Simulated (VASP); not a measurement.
# Re (P6_3/mmc) in VASP: notebook

Re is run at these levels: PBE; tasks: single point.

Program: VASP 6.6.1. These are calculated values, not measurements. Logs are shortened: lines on timing, memory, paths and dates and some standing lists are left out, and cuts for length are marked.

## 1. The cell of the first run

The structure is hexagonal, space group P6_3/mmc (No. 194). The conventional cell has a = 2.821 Å, b = 2.821 Å, c = 3.946 Å, α = 90.00°, β = 90.00°, γ = 120.00°. Re (site symmetry -6m2) has 12 Re at 2.56 to 2.82 Å within 3.4 Å.

## 2. Single point, PBE

Contents of INCAR:

```
SYSTEM = Re
PREC = Accurate
ENCUT = 520
EDIFF = 1E-7
ISMEAR = 0
SIGMA = 0.15
LREAL = .False.
LASPH = .True.
NELM = 60
ALGO = Normal
ISIF = 2
LWAVE = .False.
LCHARG = .False.
GGA = PE
NBANDS = 14
```

Contents of KPOINTS:

```
regular mesh
0
Gamma
  18 18 10
  0 0 0
```

Contents of POSCAR:

```
Re
1.0
    2.8211000000      0.0000000000      0.0000000000
   -1.4105500000      2.4431442666      0.0000000000
    0.0000000000      0.0000000000      3.9461000000
Re
2
Direct
    0.3333333333      0.6666666667      0.2500000000
    0.6666666667      0.3333333333      0.7500000000
```

Potentials or basis: VASP PAW PBE potentials, release 64 (Re).

Started as:

```sh
$ cat potpaw_PBE.64/Re/POTCAR > POTCAR
$ mpirun -np 1 vasp_std > vasp.out
```

OUTCAR:

```text
SYSTEM = Re
   PREC = Accurate
   ENCUT = 520
   EDIFF = 1E-7
   ISMEAR = 0
   LREAL = .False.
   LASPH = .True.
   NELM = 60
   ISIF = 2
   GGA = PE

 ion  position               nearest neighbor table
   1  0.333  0.667  0.250-   2 2.56   2 2.56   2 2.56   2 2.56   2 2.56   2 2.56
   2  0.667  0.333  0.750-   1 2.56   1 2.56   1 2.56   1 2.56   1 2.56   1 2.56

  LATTYP: Found a hexagonal cell.
 ALAT       =     2.8211000000
 C/A-ratio  =     1.3987806175

  Lattice vectors:

 A1 = (   2.8211000000,   0.0000000000,   0.0000000000)
 A2 = (  -1.4105500000,   2.4431442666,   0.0000000000)
 A3 = (   0.0000000000,   0.0000000000,   3.9461000000)

Analysis of symmetry for initial positions (statically):
=====================================================================
 Subroutine PRICEL returns:
 Original cell was already a primitive cell.

 Routine SETGRP: Setting up the symmetry group for a
 hexagonal supercell.

 Subroutine GETGRP returns: Found 24 space group operations
 (whereof 12 operations were pure point group operations)
 out of a pool of 24 trial point group operations.

The static configuration has the point symmetry D_3d.
 The point group associated with its full space group is D_6h.

Analysis of symmetry for dynamics (positions and initial velocities):
=====================================================================
 Subroutine PRICEL returns:
 Original cell was already a primitive cell.

 Routine SETGRP: Setting up the symmetry group for a
 hexagonal supercell.

 Subroutine GETGRP returns: Found 24 space group operations
 (whereof 12 operations were pure point group operations)
 out of a pool of 24 trial point group operations.

The dynamic configuration has the point symmetry D_3d.
 The point group associated with its full space group is D_6h.

 Subroutine INISYM returns: Found 24 space group operations
 (whereof 12 operations are pure point group operations),
 and found     1 'primitive' translations

----------------------------------------------------------------------------------------

                                     Primitive cell

  volume of cell :      27.1979

  direct lattice vectors                    reciprocal lattice vectors
     2.821100000  0.000000000  0.000000000     0.354471660  0.204654308  0.000000000
    -1.410550000  2.443144267  0.000000000     0.000000000  0.409308617  0.000000000
     0.000000000  0.000000000  3.946100000     0.000000000  0.000000000  0.253414764

  length of vectors
     2.821100000  2.821100000  3.946100000     0.409308617  0.409308617  0.253414764

  position of ions in fractional coordinates (direct lattice)
     0.333333333  0.666666667  0.250000000
     0.666666667  0.333333333  0.750000000

  ion indices of the primitive-cell ions
   primitive index   ion index
                 1           1
                 2           2

----------------------------------------------------------------------------------------

 KPOINTS: regular mesh

Automatic generation of k-mesh.
 Grid dimensions read from file:
 generate k-points for:   18   18   10

 Generating k-lattice:

  Cartesian coordinates                     Fractional coordinates (reciprocal lattice)
     0.019692870  0.011369684  0.000000000     0.055555556  0.000000000  0.000000000
     0.000000000  0.022739368  0.000000000     0.000000000  0.055555556  0.000000000
     0.000000000  0.000000000  0.025341476     0.000000000  0.000000000  0.100000000

  Length of vectors
     0.022739368  0.022739368  0.025341476

  Shift w.r.t. Gamma in fractional coordinates (k-lattice)
     0.000000000  0.000000000  0.000000000

 Subroutine IBZKPT returns following result:
 ===========================================

 Found    222 irreducible k-points:

 Following reciprocal coordinates:
            Coordinates               Weight
  0.000000  0.000000  0.000000      1.000000
  0.055556 -0.000000  0.000000      6.000000
  0.111111 -0.000000  0.000000      6.000000
  0.166667 -0.000000  0.000000      6.000000
  0.222222  0.000000  0.000000      6.000000
  0.277778 -0.000000  0.000000      6.000000
[... 16 lines left out ...]
  0.333333  0.111111  0.000000     12.000000
  0.388889  0.111111  0.000000     12.000000
 [... further k-points ...]
   k-points           NKPTS =    222   k-points in BZ     NKDIM =    222   number of bands    NBANDS=     14
   number of dos      NEDOS =    301   number of ions     NIONS =      2
   total plane-waves  NPLWV =  17280
   dimension x,y,z NGX =    24 NGY =   24 NGZ =   30
   dimension x,y,z NGXF=    48 NGYF=   48 NGZF=   60
   ions per type =               2
   NGX,Y,Z   is equivalent  to a cutoff of  14.14, 14.14, 12.64 a.u.
   NGXF,Y,Z  is equivalent  to a cutoff of  28.29, 28.29, 25.28 a.u.
 SYSTEM =  Re
   PREC   = accura    normal or accurate (medium, high low for compatibility)
   ISTART =      0    job   : 0-new  1-cont  2-samecut
   ICHARG =      2    charge: 1-file 2-atom 10-const
   ISPIN  =      1    spin polarized calculation?
   LNONCOLLINEAR =      F non collinear calculations
   LSORBIT =      F    spin-orbit coupling
   LASPH  =      T    aspherical Exc in radial PAW
   ENCUT  =  520.0 eV  38.22 Ry    6.18 a.u.   5.25  5.25  7.34*2*pi/ulx,y,z
   NELM   =     60;   NELMIN=  2; NELMDL= -5     # of ELM steps
   EDIFF  = 0.1E-06   stopping-criterion for ELM
   LREAL  =      F    real-space projection
   EDIFFG = 0.1E-05   stopping-criterion for IOM
   NSW    =      0    number of steps for IOM
   IBRION =     -1    ionic relax: 0-MD 1-quasi-New 2-CG
   NFREE  =      0    steps in history (QN), initial steepest desc. (CG)
   ISIF   =      2    stress and relaxation
   ISYM   =      2    0-nonsym 1-usesym 2-fastsym
   POTIM  = 0.5000    time-step for ionic-motion
   TEBEG  =    0.0;   TEEND  =   0.0 temperature during run
   PSTRESS=    0.0 pullay stress
   NELECT =      14.0000    total number of electrons
   NUPDOWN=      -1.0000    fix difference up-down
   EMIN   =  10.00;   EMAX   =-10.00  energy-range for DOS
   EFERMI =   0.00;   METHOD = LEGACY
   ISMEAR =     0;   SIGMA  =   0.15  broadening in eV -4-tet -1-fermi 0-gaus
   EFERMI_NEDOS =   21; number of points for ismear=-14 and -15
   IALGO  =     38    algorithm
   IMIX   =      4    mixing-type and parameters
     AMIX     =   0.40;   BMIX     =  1.00
     AMIX_MAG =   1.60;   BMIX_MAG =  1.00
  volume/ion in A,a.u.               =      13.60        91.77
  Fermi-wavevector in a.u.,A,eV,Ry     =   1.312015  2.479350 23.420859  1.721385
  Thomas-Fermi vector in A             =   2.442437
   LORBIT       =      0    0 simple, 1 ext, 2 COOP (PROOUT), +10 PAW based schemes
   GGA     = PE    functional components
   LHFCALC =     F    Hartree Fock is set to
   AEXX    =    0.0000 exact exchange contribution
   IVDW    =     0    specifies the selected vdW correction
   LEPSILON=     F    determine dielectric tensor
   LRPA    =     F    only Hartree local field effects (RPA)
 non-spin polarized calculation
 Gauss-broadening in eV      SIGMA  =   0.15
  energy-cutoff  :      520.00
  volume of cell :       27.20
 maximum number of plane-waves:       752
 NGX is ok and might be reduce to    24

 number of electron      14.0000001 magnetization

 Free energy of the ion-electron system (eV)
  ---------------------------------------------------
  ext. energy  EPLUGINS =         0.00000000
  ---------------------------------------------------
  free energy    TOTEN  =       -23.94474996 eV

  energy without entropy =      -23.91970845  energy(sigma->0) =      -23.93222920

 E-fermi :   9.0341     XC(G=0): -14.1398

 val. band max:        9.0273416746   @ k =   0.0556  -0.0000   0.2000
 cond. band min:       9.0374517485   @ k =   0.4444   0.1111   0.2000
 fundamental gap:      0.0101100739
 Fermi energy:         9.0341072811

 k-point     1 :       0.0000    0.0000    0.0000
  band No.  band energies     occupation
      1      -1.4850      2.00000
      2       1.6501      2.00000
      3       6.7275      2.00000
      4       6.7275      2.00000
      5       7.6890      2.00000
      6       7.6890      2.00000
      7       8.1909      2.00000
      8       8.1909      2.00000
      9       9.0230      1.08359
     10      11.6447      0.00000
     11      12.5746      0.00000
     12      12.5746      0.00000
     13      21.3671      0.00000
     14      22.6439      0.00000

 k-point     2 :       0.0556   -0.0000    0.0000
  band No.  band energies     occupation
      1      -1.3594      2.00000
      2       1.7477      2.00000
      3       6.5052      2.00000
      4       6.8379      2.00000
      5       7.5801      2.00000
      6       7.5895      2.00000
      7       8.1225      2.00000
      8       8.2914      2.00000
      9       9.2144      0.08918
     10      10.7362      0.00000
     11      12.6817      0.00000
     12      13.6869      0.00000
     13      21.4537      0.00000
     14      22.9029      0.00000

 k-point     3 :       0.1111   -0.0000    0.0000
  band No.  band energies     occupation
      1      -0.9924      2.00000
      2       2.0194      2.00000
      3       6.0094      2.00000
      4       7.1655      2.00000
      5       7.2086      2.00000
      6       7.3257      2.00000
      7       7.9498      2.00000
      8       8.5884      1.99997
      9       9.6495      0.00000
     10       9.8015      0.00000
     11      12.9660      0.00000
     12      15.2771      0.00000
     13      21.6448      0.00000
     14      23.6381      0.00000
[... 324 lines left out ...]
 k-point    23 :       0.3333    0.1111    0.0000
  band No.  band energies     occupation
      1       2.5184      2.00000
      2       2.7634      2.00000
      3       3.5991      2.00000
      4       5.4095      2.00000
      5       5.9384      2.00000
      6       8.5321      2.00000
      7       8.7156      1.99732
      8      11.6770      0.00000
      9      12.0468      0.00000
     10      13.3271      0.00000
     11      14.6436      0.00000
     12      18.3582      0.00000
     13      20.7749      0.00000
     14      21.3382      0.00000

 k-point    24 :       0.3889    0.1111    0.0000
  band No.  band energies     occupation
      1       2.5044      2.00000
      2       2.8405      2.00000
      3       3.3188      2.00000
      4       5.8374      2.00000
      5       5.8998      2.00000
      6       8.4861      2.00000
      7       9.1990      0.12012
      8      12.2649      0.00000
      9      12.7171      0.00000
     10      14.2341      0.00000
     11      14.7668      0.00000
     12      16.7721      0.00000
     13      19.7032      0.00000
     14      21.0398      0.00000

 [... further k-points ...]

------------------------ aborting loop because EDIFF is reached ----------------------------------------

  FORCE on cell =-STRESS in cart. coord.  units (eV):
  Direction    XX          YY          ZZ          XY          YZ          ZX
  --------------------------------------------------------------------------------------
  -------------------------------------------------------------------------------------
  Total        5.0383278      5.0383278     15.8240743      0.0000000      0.0000000     -0.0000000
  in kB      296.7982400    296.7982400    932.1659079      0.0000000      0.0000000     -0.0000000
  external PRESSURE =     508.5874627 kB  Pullay stress =       0.0000000 kB

 VOLUME and BASIS-vectors are now :
 -----------------------------------------------------------------------------
  energy-cutoff  :      520.00
  volume of cell :       27.20
      direct lattice vectors                 reciprocal lattice vectors
     2.821100000  0.000000000  0.000000000     0.354471660  0.204654308  0.000000000
    -1.410550000  2.443144267  0.000000000     0.000000000  0.409308617  0.000000000
     0.000000000  0.000000000  3.946100000     0.000000000  0.000000000  0.253414764

 POSITION                                       TOTAL-FORCE (eV/Angst)
 -----------------------------------------------------------------------------------
     -0.00000      1.62876      0.98652        -0.000000     -0.000000      0.000000
      1.41055      0.81438      2.95958         0.000000      0.000000      0.000000
 -----------------------------------------------------------------------------------
    total drift:                               -0.000000      0.000000     -0.000000

  FREE ENERGIE OF THE ION-ELECTRON SYSTEM (eV)
  ---------------------------------------------------
  free  energy   TOTEN  =       -23.9447499556 eV

  energy  without entropy=      -23.9197084487  energy(sigma->0) =      -23.93222920
```

Wall time 69 s (1 thread of Intel Xeon (Emerald Rapids), shared host); peak memory 0.21 GiB.

Results:

| Quantity | Value |
| --- | --- |
| Free energy | -23.9447 eV |
| Pressure | 50.9 GPa |
| Band gap on the k mesh | zero (bands 7 and 8 overlap by 3.43 eV) |

Caveat: the stress differs along the axes, from 30 to 93 GPa; spin-orbit coupling is left out, which moves the levels of the heavy elements.

## 3. Single point, PBE

This run uses another cell than the first one, of 12.41 Å³/atom.

Contents of INCAR:

```
SYSTEM = Re
PREC     = Accurate       ! precision mode
ENCUT    = 520            ! plane-wave cutoff, eV
EDIFF    = 1E-6           ! SCF threshold, eV
ISMEAR   = 0              ! smearing method
SIGMA    = 0.15           ! smearing width, eV
LREAL    = .False.        ! projectors in reciprocal space
LASPH    = .True.         ! aspherical terms in the spheres
NELM     = 80             ! most SCF steps
ALGO     = Normal         ! electronic algorithm
ISIF     = 2              ! what is computed and relaxed
LWAVE    = .False.        ! write WAVECAR
LCHARG   = .False.        ! write CHGCAR
GGA      = PE             ! functional
NBANDS   = 14             ! bands
```

KPOINTS is that of step 2.

Contents of POSCAR:

```
Re
1.0
    2.6361000000      0.0000000000      0.0000000000
   -1.3180500000      2.2829295669      0.0000000000
    0.0000000000      0.0000000000      4.1255000000
Re
2
Direct
    0.3333333333      0.6666666667      0.2500000000
    0.6666666667      0.3333333333      0.7500000000
```

Potentials or basis: VASP PAW PBE potentials, release 64 (Re).

Started as:

```sh
$ cat potpaw_PBE.64/Re/POTCAR > POTCAR
$ mpirun -np 1 vasp_std > vasp.out
```

OUTCAR:

```text
SYSTEM = Re
   PREC = Accurate
   ENCUT = 520
   EDIFF = 1E-6
   ISMEAR = 0
   LREAL = .False.
   LASPH = .True.
   NELM = 80
   ISIF = 2
   GGA = PE

 ion  position               nearest neighbor table
   1  0.333  0.667  0.250-   2 2.56   2 2.56   2 2.56   2 2.56   2 2.56   2 2.56
   2  0.667  0.333  0.750-   1 2.56   1 2.56   1 2.56   1 2.56   1 2.56   1 2.56

  LATTYP: Found a hexagonal cell.
 ALAT       =     2.6361000000
 C/A-ratio  =     1.5650013277

  Lattice vectors:

[... 599 lines left out ...]

  FORCE on cell =-STRESS in cart. coord.  units (eV):
  Direction    XX          YY          ZZ          XY          YZ          ZX
  --------------------------------------------------------------------------------------
  -------------------------------------------------------------------------------------
  Total       14.8704715     14.8704715     18.6022958     -0.0000000      0.0000000      0.0000000
  in kB      959.6311467    959.6311467   1200.4557134     -0.0000000      0.0000000      0.0000000
  external PRESSURE =    1039.9060023 kB  Pullay stress =       0.0000000 kB

 VOLUME and BASIS-vectors are now :
 -----------------------------------------------------------------------------
  energy-cutoff  :      520.00
  volume of cell :       24.83
      direct lattice vectors                 reciprocal lattice vectors
     2.636100000  0.000000000  0.000000000     0.379348280  0.219016831  0.000000000
    -1.318050000  2.282929567  0.000000000     0.000000000  0.438033663  0.000000000
     0.000000000  0.000000000  4.125500000     0.000000000  0.000000000  0.242394861

 POSITION                                       TOTAL-FORCE (eV/Angst)
 -----------------------------------------------------------------------------------
     -0.00000      1.52195      1.03137         0.000000     -0.000000      0.000000
      1.31805      0.76098      3.09413        -0.000000      0.000000      0.000000
 -----------------------------------------------------------------------------------
    total drift:                                0.000000     -0.000000     -0.000000

  FREE ENERGIE OF THE ION-ELECTRON SYSTEM (eV)
  ---------------------------------------------------
  free  energy   TOTEN  =       -23.4377641799 eV

  energy  without entropy=      -23.4203272365  energy(sigma->0) =      -23.42904571
```

OSZICAR:

```text
N       E                     dE             d eps       ncg     rms          rms(c)
DAV:   1     0.233516834325E+02    0.23352E+02   -0.70252E+03 12432   0.131E+03
DAV:   2    -0.236273732934E+02   -0.46979E+02   -0.42009E+02 10176   0.308E+02
DAV:   3    -0.245660730991E+02   -0.93870E+00   -0.92192E+00  9390   0.422E+01
DAV:   4    -0.245745805436E+02   -0.85074E-02   -0.85029E-02  9634   0.258E+00
DAV:   5    -0.245747355645E+02   -0.15502E-03   -0.15501E-03  9410   0.612E-01    0.589E+01
DAV:   6    -0.238047573189E+02    0.76998E+00   -0.30963E-01 10874   0.146E+01    0.300E+01
DAV:   7    -0.234431403328E+02    0.36162E+00   -0.38044E-01 10916   0.156E+01    0.360E-01
DAV:   8    -0.234385780643E+02    0.45623E-02   -0.49163E-03 10276   0.655E-01    0.255E-01
DAV:   9    -0.234377405409E+02    0.83752E-03   -0.49069E-04 10498   0.238E-01    0.419E-02
DAV:  10    -0.234377692345E+02   -0.28694E-04   -0.62953E-05 10274   0.898E-02    0.190E-02
DAV:  11    -0.234377644873E+02    0.47472E-05   -0.32538E-07  6072   0.173E-02    0.213E-03
DAV:  12    -0.234377641799E+02    0.30745E-06   -0.18233E-07  4548   0.121E-02
   1 F= -.23437764E+02 E0= -.23429046E+02  d E =-.174369E-01
```

It took 45 s on 1 thread of AMD EPYC 7R13 (Zen 3), shared host; peak memory 0.16 GiB.

What came out:

* Free energy: -23.4378 eV
* Pressure: 104.0 GPa
* Band gap on the k mesh: zero (bands 7 and 8 overlap by 4.59 eV)

Stress tensor (GPa, compression positive):
```
 95.96   0.00   0.00
  0.00  95.96   0.00
  0.00   0.00 120.05
```

Caveat: the stress differs along the axes, from 96 to 120 GPa; spin-orbit coupling is left out, which moves the levels of the heavy elements.

## 4. Single point, PBE

This run uses another cell than the first one, of 13.30 Å³/atom.

Contents of INCAR:

```
SYSTEM = Re
ALGO = Fast
EDIFF = 1E-6
ENCUT = 520
GGA = PE
ISIF = 2
ISMEAR = 0
LASPH = .True.
LCHARG = .False.
LREAL = .False.
LWAVE = .False.
NBANDS = 14
NELM = 100
PREC = Accurate
SIGMA = 0.15
```

Contents of KPOINTS:

```
k-points
0
Gamma
  18 18 10
  0 0 0
```

Contents of POSCAR:

```
Re
1.0
    2.7286000000      0.0000000000      0.0000000000
   -1.3643000000      2.3630369168      0.0000000000
    0.0000000000      0.0000000000      4.1255000000
Re
2
Direct
    0.3333333333      0.6666666667      0.2500000000
    0.6666666667      0.3333333333      0.7500000000
```

Started as:

```sh
$ cat potpaw_PBE.64/Re/POTCAR > POTCAR
$ mpirun -np 1 vasp_std > vasp.out
```

Run time: 55 s. Hardware: 1 thread of Intel Xeon 8481C, shared host; peak memory 0.19 GiB.

It converged, with:

* Free energy: -24.2001 eV
* Pressure: 57.8 GPa
* Band gap on the k mesh: zero (bands 7 and 8 overlap by 4.03 eV)

Stress tensor (GPa, compression positive):
```
44.96  0.00  0.00
 0.00 44.96  0.00
 0.00  0.00 83.52
```

Levels at points of the mesh, in eV from the Fermi level:
```tsv
k point	band 4	band 5	band 6	band 7	band 8	band 9	band 10	band 11
(0.00, 0.00, 0.00)	-2.00	-0.90	-0.78	-0.78	-0.46	-0.46	1.78	3.84
(0.50, 0.00, 0.00)	-2.83	-1.97	-0.86	-0.06	3.98	4.85	5.62	6.85
(0.00, 0.00, 0.50)	-2.35	-2.35	-2.35	-2.18	-2.18	3.09	3.09	3.09
(0.50, 0.00, 0.50)	-4.38	0.13	0.13	1.18	1.18	4.51	4.51	5.51
```

Caveat: the stress differs along the axes, from 45 to 84 GPa; spin-orbit coupling is left out, which moves the levels of the heavy elements.

(Part 1 of 2 ends here.)
